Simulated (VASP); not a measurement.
# V (P6_3/mmc) in VASP: notebook

The runs below take V through relaxation of cell and atoms, single point, with PBE.

Everything below comes from runs of VASP 6.6.1. Logs are shortened: lines on timing, memory, paths and dates and some standing lists are left out, and cuts for length are marked.

### Step 1. The cell of the first run

Symmetry: P6_3/mmc, No. 194, hexagonal system. The conventional cell has a = 2.270 Å, b = 2.270 Å, c = 3.678 Å, α = 90.00°, β = 90.00°, γ = 120.00°. V (site symmetry -6m2) has 12 V at 2.26 to 2.27 Å within 3.0 Å.

This isn't the form of V at room conditions, which is bcc.

### Step 2. Relaxation of cell and atoms, PBE, target pressure 220 GPa, at which the enthalpy is minimised

INCAR reads:

```
ALGO = Normal ; EDIFF = 1E-6
EDIFFG = -0.005 ; ENCUT = 600
GGA = PE ; IBRION = 2
ISIF = 3 ; ISMEAR = -1
LASPH = True ; LCHARG = False
LREAL = False ; LWAVE = False
NELM = 80 ; NSW = 60
PREC = Accurate ; PSTRESS = 2200.0
SIGMA = 0.05
```

KPOINTS reads:

```
k-points
0
Gamma
  19 19 11
```

POSCAR reads:

```
V
1.0
    2.2704327475      0.0000000000      0.0000000000
   -1.1352163738      1.9662524369      0.0000000000
    0.0000000000      0.0000000000      3.6781010510
V
2
Direct
    0.3333333333      0.6666666667      0.2500000000
    0.6666666667      0.3333333333      0.7500000000
```

Potentials or basis: VASP PAW PBE potentials, release 64 (V_sv).

Command:

```
cat potpaw_PBE.64/V_sv/POTCAR > POTCAR
mpirun -np 1 vasp_std > vasp.out
```

OUTCAR:

```text
EDIFF = 1E-6
   EDIFFG = -0.005
   ENCUT = 600
   GGA = PE
   IBRION = 2
   ISIF = 3
   ISMEAR = -1
   LASPH = True
   LREAL = False
   NELM = 80
   NSW = 60
   PREC = Accurate
   PSTRESS = 2200.0

 ion  position               nearest neighbor table
   1  0.333  0.667  0.250-   2 2.26   2 2.26   2 2.26   2 2.26   2 2.26   2 2.26
   2  0.667  0.333  0.750-   1 2.26   1 2.26   1 2.26   1 2.26   1 2.26   1 2.26

  LATTYP: Found a hexagonal cell.
 ALAT       =     2.2704327475
 C/A-ratio  =     1.6200000000

  Lattice vectors:

 A1 = (   2.2704327475,   0.0000000000,   0.0000000000)
 A2 = (  -1.1352163738,   1.9662524369,   0.0000000000)
 A3 = (   0.0000000000,   0.0000000000,   3.6781010510)

Analysis of symmetry for initial positions (statically):
=====================================================================
 Subroutine PRICEL returns:
 Original cell was already a primitive cell.

 Routine SETGRP: Setting up the symmetry group for a
 hexagonal supercell.

 Subroutine GETGRP returns: Found 24 space group operations
 (whereof 12 operations were pure point group operations)
 out of a pool of 24 trial point group operations.

The static configuration has the point symmetry D_3d.
 The point group associated with its full space group is D_6h.

Analysis of symmetry for dynamics (positions and initial velocities):
=====================================================================
 Subroutine PRICEL returns:
 Original cell was already a primitive cell.

 Routine SETGRP: Setting up the symmetry group for a
 hexagonal supercell.

 Subroutine GETGRP returns: Found 24 space group operations
 (whereof 12 operations were pure point group operations)
 out of a pool of 24 trial point group operations.

The dynamic configuration has the point symmetry D_3d.
 The point group associated with its full space group is D_6h.

 Subroutine INISYM returns: Found 24 space group operations
 (whereof 12 operations are pure point group operations),
 and found     1 'primitive' translations

----------------------------------------------------------------------------------------

                                     Primitive cell

  volume of cell :      16.4199

  direct lattice vectors                    reciprocal lattice vectors
     2.270432748  0.000000000  0.000000000     0.440444669  0.254290848  0.000000000
    -1.135216374  1.966252437  0.000000000     0.000000000  0.508581696  0.000000000
     0.000000000  0.000000000  3.678101051     0.000000000  0.000000000  0.271879425

  length of vectors
     2.270432748  2.270432748  3.678101051     0.508581696  0.508581696  0.271879425

  position of ions in fractional coordinates (direct lattice)
     0.333333333  0.666666667  0.250000000
     0.666666667  0.333333333  0.750000000

  ion indices of the primitive-cell ions
   primitive index   ion index
                 1           1
                 2           2

----------------------------------------------------------------------------------------

 KPOINTS: k-points

Automatic generation of k-mesh.
 Grid dimensions read from file:
 generate k-points for:   19   19   11

 Generating k-lattice:

  Cartesian coordinates                     Fractional coordinates (reciprocal lattice)
     0.023181298  0.013383729  0.000000000     0.052631579  0.000000000  0.000000000
     0.000000000  0.026767458  0.000000000     0.000000000  0.052631579  0.000000000
     0.000000000  0.000000000  0.024716311     0.000000000  0.000000000  0.090909091

  Length of vectors
     0.026767458  0.026767458  0.024716311

  Shift w.r.t. Gamma in fractional coordinates (k-lattice)
     0.000000000  0.000000000  0.000000000

 Subroutine IBZKPT returns following result:
 ===========================================

 Found    240 irreducible k-points:

 Following reciprocal coordinates:
            Coordinates               Weight
  0.000000  0.000000  0.000000      1.000000
  0.052632  0.000000  0.000000      6.000000
  0.105263  0.000000  0.000000      6.000000
  0.157895  0.000000  0.000000      6.000000
  0.210526  0.000000  0.000000      6.000000
  0.263158  0.000000  0.000000      6.000000
[... 16 lines left out ...]
  0.263158  0.105263  0.000000     12.000000
  0.315789  0.105263  0.000000     12.000000
 [... further k-points ...]
   k-points           NKPTS =    240   k-points in BZ     NKDIM =    240   number of bands    NBANDS=     17
   number of dos      NEDOS =    301   number of ions     NIONS =      2
   total plane-waves  NPLWV =   9720
   dimension x,y,z NGX =    18 NGY =   18 NGZ =   30
   dimension x,y,z NGXF=    36 NGYF=   36 NGZF=   60
   ions per type =               2
   NGX,Y,Z   is equivalent  to a cutoff of  13.18, 13.18, 13.56 a.u.
   NGXF,Y,Z  is equivalent  to a cutoff of  26.36, 26.36, 27.12 a.u.
 SYSTEM =  unknown system
   PREC   = accura    normal or accurate (medium, high low for compatibility)
   ISTART =      0    job   : 0-new  1-cont  2-samecut
   ICHARG =      2    charge: 1-file 2-atom 10-const
   ISPIN  =      1    spin polarized calculation?
   LNONCOLLINEAR =      F non collinear calculations
   LSORBIT =      F    spin-orbit coupling
   LASPH  =      T    aspherical Exc in radial PAW
   ENCUT  =  600.0 eV  44.10 Ry    6.64 a.u.   4.53  4.53  7.35*2*pi/ulx,y,z
   NELM   =     80;   NELMIN=  2; NELMDL= -5     # of ELM steps
   EDIFF  = 0.1E-05   stopping-criterion for ELM
   LREAL  =      F    real-space projection
   EDIFFG = -.5E-02   stopping-criterion for IOM
   NSW    =     60    number of steps for IOM
   IBRION =      2    ionic relax: 0-MD 1-quasi-New 2-CG
   NFREE  =      1    steps in history (QN), initial steepest desc. (CG)
   ISIF   =      3    stress and relaxation
   ISYM   =      2    0-nonsym 1-usesym 2-fastsym
   POTIM  = 0.5000    time-step for ionic-motion
   TEBEG  =    0.0;   TEEND  =   0.0 temperature during run
   PSTRESS= 2200.0 pullay stress
   NELECT =      26.0000    total number of electrons
   NUPDOWN=      -1.0000    fix difference up-down
   EMIN   =  10.00;   EMAX   =-10.00  energy-range for DOS
   EFERMI =   0.00;   METHOD = LEGACY
   ISMEAR =    -1;   SIGMA  =   0.05  broadening in eV -4-tet -1-fermi 0-gaus
   EFERMI_NEDOS =   21; number of points for ismear=-14 and -15
   IALGO  =     38    algorithm
   IMIX   =      4    mixing-type and parameters
     AMIX     =   0.40;   BMIX     =  1.00
     AMIX_MAG =   1.60;   BMIX_MAG =  1.00
  volume/ion in A,a.u.               =       8.21        55.40
  Fermi-wavevector in a.u.,A,eV,Ry     =   1.908133  3.605849 49.538451  3.640973
  Thomas-Fermi vector in A             =   2.945495
   LORBIT       =      0    0 simple, 1 ext, 2 COOP (PROOUT), +10 PAW based schemes
   GGA     = PE    functional components
   LHFCALC =     F    Hartree Fock is set to
   AEXX    =    0.0000 exact exchange contribution
   IVDW    =     0    specifies the selected vdW correction
   LEPSILON=     F    determine dielectric tensor
   LRPA    =     F    only Hartree local field effects (RPA)
 conjugate gradient relaxation of ions
 non-spin polarized calculation
  energy-cutoff  :      600.00
  volume of cell :       16.42
 maximum number of plane-waves:       567
   NGX =  9   NGY =  9   NGZ = 15

--------------------------------------- Ionic step        1  -------------------------------------------

 number of electron      26.0000022 magnetization

 Free energy of the ion-electron system (eV)
  ---------------------------------------------------
  ext. energy  EPLUGINS =         0.00000000
  ---------------------------------------------------
  free energy    TOTEN  =       -11.80110334 eV

  energy without entropy =      -11.78570853  energy(sigma->0) =      -11.79340593

------------------------ aborting loop because EDIFF is reached ----------------------------------------

  FORCE on cell =-STRESS in cart. coord.  units (eV):
  Direction    XX          YY          ZZ          XY          YZ          ZX
  --------------------------------------------------------------------------------------
  -------------------------------------------------------------------------------------
  Total       23.4385739     23.4385739     25.5371377     -0.0000000      0.0000000      0.0000000
  in kB     2287.0212172   2287.0212172   2491.7887947     -0.0000001      0.0000000      0.0000000
  external PRESSURE =     155.2770764 kB  Pullay stress =    2200.0000000 kB
[... 93 lines left out ...]
  FREE ENERGIE OF THE ION-ELECTRON SYSTEM (eV)
  ---------------------------------------------------
  free  energy   TOTEN  =       -12.4619503986 eV

  energy  without entropy=      -12.4446589646  energy(sigma->0) =      -12.45330468

  enthalpy is  TOTEN    =        10.7170410720 eV   P V=       23.1789914706

[... ionic steps 4 to 14 ...]

--------------------------------------- Ionic step       15  -------------------------------------------

 number of electron      25.9999989 magnetization

------------------------ aborting loop because EDIFF is reached ----------------------------------------

  FORCE on cell =-STRESS in cart. coord.  units (eV):
  Direction    XX          YY          ZZ          XY          YZ          ZX
  --------------------------------------------------------------------------------------
  -------------------------------------------------------------------------------------
  Total       22.9027060     22.9027059     22.9122755     -0.0000000     -0.0000000      0.0000000
  in kB     2194.7465693   2194.7465686   2195.6636144     -0.0000009     -0.0000000      0.0000000
  external PRESSURE =      -4.9477492 kB  Pullay stress =    2200.0000000 kB
[... 61 lines left out ...]
  enthalpy is  TOTEN    =        10.5828687089 eV   P V=       22.9446880177

--------------------------------------- Ionic step       17  -------------------------------------------

 number of electron      25.9999989 magnetization

 Free energy of the ion-electron system (eV)
  ---------------------------------------------------
  ext. energy  EPLUGINS =         0.00000000
  ---------------------------------------------------
  free energy    TOTEN  =       -12.35999028 eV

  energy without entropy =      -12.34192705  energy(sigma->0) =      -12.35095866

 E-fermi :  17.6486     XC(G=0): -15.7095

 val. band max:       17.6456466591   @ k =   0.3158   0.2105   0.4545
 cond. band min:      17.6487856392   @ k =   0.2105   0.1579   0.2727
 fundamental gap:      0.0031389801
 Fermi energy:        17.6486022913

 k-point     1 :       0.0000    0.0000    0.0000
  band No.  band energies     occupation
      1     -46.8174      2.00000
      2     -46.0686      2.00000
      3     -21.7316      2.00000
      4     -18.7257      2.00000
      5     -18.3163      2.00000
      6     -18.3163      2.00000
[... 9 lines left out ...]
     16      19.5264      0.00000
     17      20.5605      0.00000
[... 443 lines left out ...]
      1     -45.7711      2.00000
      2     -45.4075      2.00000
      3     -21.3462      2.00000
      4     -20.9819      2.00000
      5     -20.3761      2.00000
      6     -19.2989      2.00000
[... 9 lines left out ...]
     16      21.2174      0.00000
     17      22.5360      0.00000

 [... further k-points ...]

------------------------ aborting loop because EDIFF is reached ----------------------------------------

  FORCE on cell =-STRESS in cart. coord.  units (eV):
  Direction    XX          YY          ZZ          XY          YZ          ZX
  --------------------------------------------------------------------------------------
  -------------------------------------------------------------------------------------
  Total       22.9495383     22.9495383     22.9501689     -0.0000000     -0.0000000      0.0000000
  in kB     2200.6404109   2200.6404105   2200.7008788     -0.0000005     -0.0000000      0.0000000
  external PRESSURE =       0.6605667 kB  Pullay stress =    2200.0000000 kB
[... 17 lines left out ...]
  FREE ENERGIE OF THE ION-ELECTRON SYSTEM (eV)
  ---------------------------------------------------
  free  energy   TOTEN  =       -12.3599902769 eV

  energy  without entropy=      -12.3419270490  energy(sigma->0) =      -12.35095866

  enthalpy is  TOTEN    =        10.5828694782 eV   P V=       22.9428597552

 reached required accuracy - stopping structural energy minimisation
```

Run time: 18 min. Hardware: 1 thread of Intel Xeon 8259CL, shared host; peak memory 0.2 GiB.

Results:

```
Free energy                                                : -12.3600 eV
Relaxed volume                                             : 8.35 Å³/atom
Relaxed cell                                               : a = 2.198 Å, b = 2.198 Å, c = 3.994 Å, α = 90.00°, β = 90.00°, γ = 120.00°
Space group after relaxing (to 0.1 Å)                      : P6_3/mmc (No. 194)
Energy change on relaxing (the run minimises the enthalpy) : -279.4 meV/atom
Ionic steps                                                : 17
Pressure after relaxing                                    : 220.1 GPa
Band gap on the k mesh                                     : zero (bands 13 and 14 overlap by 3.50 eV)
```

Step by step:
```csv
step,energy change (eV),largest force (eV/Å),pressure (GPa),volume (Å³)
1,0.0000,0.0000,235.53,16.42
2,-2.4032,0.0000,152.81,18.37
3,-0.6608,0.0000,212.88,16.88
4,-0.8109,0.0000,210.61,16.92
5,-0.0702,0.0000,223.03,16.75
6,-0.8357,0.0000,210.33,16.92
7,-0.8358,0.0000,210.26,16.91
8,0.8900,0.0000,271.14,15.76
9,-0.5713,0.0000,219.69,16.72
10,-0.5654,0.0000,219.72,16.71
11,-0.5365,0.0000,220.89,16.69
12,-0.5599,0.0000,219.97,16.71
13,-0.5574,0.0000,220.12,16.71
14,-0.5577,0.0000,220.12,16.71
15,-0.5735,0.0000,219.51,16.72
16,-0.5607,0.0000,219.81,16.71
17,-0.5589,0.0000,220.07,16.71
```

Final structure:
```
V
1.0
     2.19787    0.00000    0.00000
    -1.09894    1.90341    0.00000
     0.00000    0.00000    3.99393
V
2
Direct
  0.33333 0.66667 0.25000
  0.66667 0.33333 0.75000
```

Caveat: the cell is relaxed towards a set pressure, so the run minimises the enthalpy, not the energy.

### Step 3. Relaxation of cell and atoms, PBE, target pressure 220 GPa, at which the enthalpy is minimised

This run uses another cell than the first one, of 8.30 Å³/atom.

INCAR reads:

```
SYSTEM = V
PREC = Accurate ; ENCUT = 600
EDIFF = 1E-7 ; ISMEAR = -1
SIGMA = 0.05 ; LREAL = .FALSE.
LASPH = .TRUE. ; NELM = 60
ALGO = Normal ; ISIF = 3
LWAVE = .FALSE. ; LCHARG = .FALSE.
GGA = PE ; IBRION = 2
NSW = 32 ; EDIFFG = -0.005
PSTRESS = 2200.0
```

KPOINTS reads:

```
regular mesh
0
G
  19 19 11
  0 0 0
```

POSCAR reads:

```
V
1.0
    2.1896667996      0.0000000000      0.0000000000
   -1.0948333998      1.8963070742      0.0000000000
    0.0000000000      0.0000000000      3.9993035896
V
2
Direct
    0.3333333333      0.6666666667      0.2500000000
    0.6666666667      0.3333333333      0.7500000000
```

Potentials or basis: VASP PAW PBE potentials, release 64 (V_sv).

Command:

```
cat potpaw_PBE.64/V_sv/POTCAR > POTCAR
mpirun -np 1 vasp_std > vasp.out
```

It took 6.9 min on 1 thread of Intel Xeon 8259CL, shared host; peak memory 0.19 GiB.

Results (log left out):

| Property | Result |
| --- | --- |
| Free energy | -12.3613 eV |
| Relaxed volume | 8.35 Å³/atom |
| Relaxed cell | a = 2.198 Å, b = 2.198 Å, c = 3.994 Å, α = 90.00°, β = 90.00°, γ = 120.00° |
| Space group after relaxing (to 0.1 Å) | P6_3/mmc (No. 194) |
| Energy change on relaxing (the run minimises the enthalpy) | -72.0 meV/atom |
| Ionic steps | 6 |
| Pressure after relaxing | 220.0 GPa |
| Band gap on the k mesh | zero (bands 13 and 14 overlap by 3.50 eV) |

Step by step:
```csv
step,energy change (eV),largest force (eV/Å),pressure (GPa),volume (Å³)
1,0.0000,0.0000,225.04,16.61
2,-0.8327,0.0000,195.57,17.24
3,-0.1542,0.0000,219.62,16.72
4,-0.1512,0.0000,219.73,16.71
5,-0.1421,0.0000,220.09,16.71
6,-0.1440,0.0000,220.01,16.71
```

Final structure:
```
V
1.0
     2.19801    0.00000    0.00000
    -1.09901    1.90353    0.00000
     0.00000    0.00000    3.99368
V
2
Direct
  0.33333 0.66667 0.25000
  0.66667 0.33333 0.75000
```

Levels at points of the mesh, in eV from the Fermi level:
```csv
k point,band 10,band 11,band 12,band 13,band 14,band 15,band 16,band 17
"(0.00, 0.00, 0.00)",-4.87,-1.69,-0.02,-0.02,0.63,0.63,1.88,2.91
```

Caveat: the cell is relaxed towards a set pressure, so the run minimises the enthalpy, not the energy.

### Step 4. Single point, PBE

This run uses another cell than the first one, of 8.30 Å³/atom.

INCAR reads:

```
  PREC = Accurate
  ENCUT = 500
  EDIFF = 1E-6
  ISMEAR = -1
  SIGMA = 0.05
  LREAL = F
  LASPH = T
  NELM = 120
  ALGO = Normal
  ISIF = 2
  LWAVE = F
  LCHARG = F
  GGA = PE
  NBANDS = 20
  GGA_COMPAT = F
```

KPOINTS reads:

```
regular mesh
0
Gamma
  19 19 11
```

POSCAR reads:

```
V
1.0
    2.1896667996      0.0000000000      0.0000000000
   -1.0948333998      1.8963070743      0.0000000000
    0.0000000000      0.0000000000      3.9993035896
V
2
Direct
    0.3333333333      0.6666666667      0.2500000000
    0.6666666667      0.3333333333      0.7500000000
```

Command:

```
cat potpaw_PBE.64/V_sv/POTCAR > POTCAR
mpirun -np 1 vasp_std > vasp.out
```

Wall time 61 s (1 thread of Intel Xeon (Emerald Rapids), shared host); peak memory 0.17 GiB.

The run converged. Its results:

* Free energy: -12.2161 eV
* Pressure: 224.9 GPa
* Band gap on the k mesh: zero (bands 13 and 14 overlap by 3.53 eV)

Stress tensor (GPa, compression positive):
```
225.85   0.00   0.00
  0.00 225.85   0.00
  0.00   0.00 222.94
```

Levels at points of the mesh, in eV from the Fermi level:
```
           k point  band 9  band 10  band 11  band 12  band 13  band 14  band 15  band 16  band 17  band 18
(0.00, 0.00, 0.00)   -7.22    -4.87    -1.77    -0.02    -0.02     0.62     0.62     1.85     2.97     2.97
```

Caveat: the cell stands under pressure.

### Step 5. Single point, PBE

This run uses another cell than the first one, of 8.30 Å³/atom.

INCAR reads:

```
SYSTEM = V
ALGO = Normal ; EDIFF = 1E-6
ENCUT = 500 ; GGA = PE
GGA_COMPAT = .False. ; ISIF = 2
ISMEAR = -1 ; LASPH = .True.
LCHARG = .False. ; LREAL = .False.
LWAVE = .False. ; NBANDS = 20
NELM = 120 ; PREC = Accurate
SIGMA = 0.05
```

KPOINTS reads:

```
k-points
0
Gamma
  19 19 11
  0 0 0
```

POSCAR reads:

```
V
1.0
    2.1897450488      0.0000000000      0.0000000000
   -1.0948725244      1.8963748401      0.0000000000
    0.0000000000      0.0000000000      3.9997645056
V
2
Direct
    0.3333333333      0.6666666667      0.2500000000
    0.6666666667      0.3333333333      0.7500000000
```

Command:

```
cat potpaw_PBE.64/V_sv/POTCAR > POTCAR
mpirun -np 1 vasp_std > vasp.out
```

Wall time 86 s (1 thread of Intel Xeon 8481C, shared host); peak memory 0.17 GiB.

The run converged. Its results:

```
Free energy            : -12.2205 eV
Pressure               : 224.7 GPa
Band gap on the k mesh : zero (bands 13 and 14 overlap by 3.53 eV)
```

Stress tensor (GPa, compression positive):
```
225.71   0.00   0.00
  0.00 225.71   0.00
  0.00   0.00 222.76
```

Levels at points of the mesh, in eV from the Fermi level:
| k point | band 10 | band 11 | band 12 | band 13 | band 14 | band 15 | band 16 | band 17 |
| --- | --- | --- | --- | --- | --- | --- | --- | --- |
| (0.00, 0.00, 0.00) | -4.87 | -1.77 | -0.02 | -0.02 | 0.62 | 0.62 | 1.85 | 2.97 |

Caveat: the cell stands under pressure.

### Step 6. Summary

| task | cell | cutoff (eV) | gap on the mesh (eV) | pressure (GPa) |
| --- | --- | --- | --- | --- |
| relaxation of cell and atoms | relaxed to 220 GPa from a = 2.270, b = 2.270, c = 3.678 Å, angles 90.0, 90.0, 120.0°, 2 atoms | 600 | none | 220.1 |
| relaxation of cell and atoms | relaxed to 220 GPa from a = 2.190, b = 2.190, c = 3.999 Å, angles 90.0, 90.0, 120.0°, 2 atoms | 600 | none | 220.0 |
| single point | a = 2.190, b = 2.190, c = 3.999 Å, angles 90.0, 90.0, 120.0°, 2 atoms | 500 | none | 224.9 |
| single point | a = 2.190, b = 2.190, c = 4.000 Å, angles 90.0, 90.0, 120.0°, 2 atoms | 500 | none | 224.7 |

Alike in all rows: level PBE; potentials or basis VASP PAW PBE potentials, release 64 (V_sv); no spin polarisation; k mesh 19 × 19 × 11; smearing fermi-dirac 0.05 eV.

Caveats: the cell is relaxed towards a set pressure, so the run minimises the enthalpy, not the energy (at least some runs); the cell stands under pressure (at least some runs).

Total energies depend on the potentials used, so only differences within one code and one set of settings carry meaning.
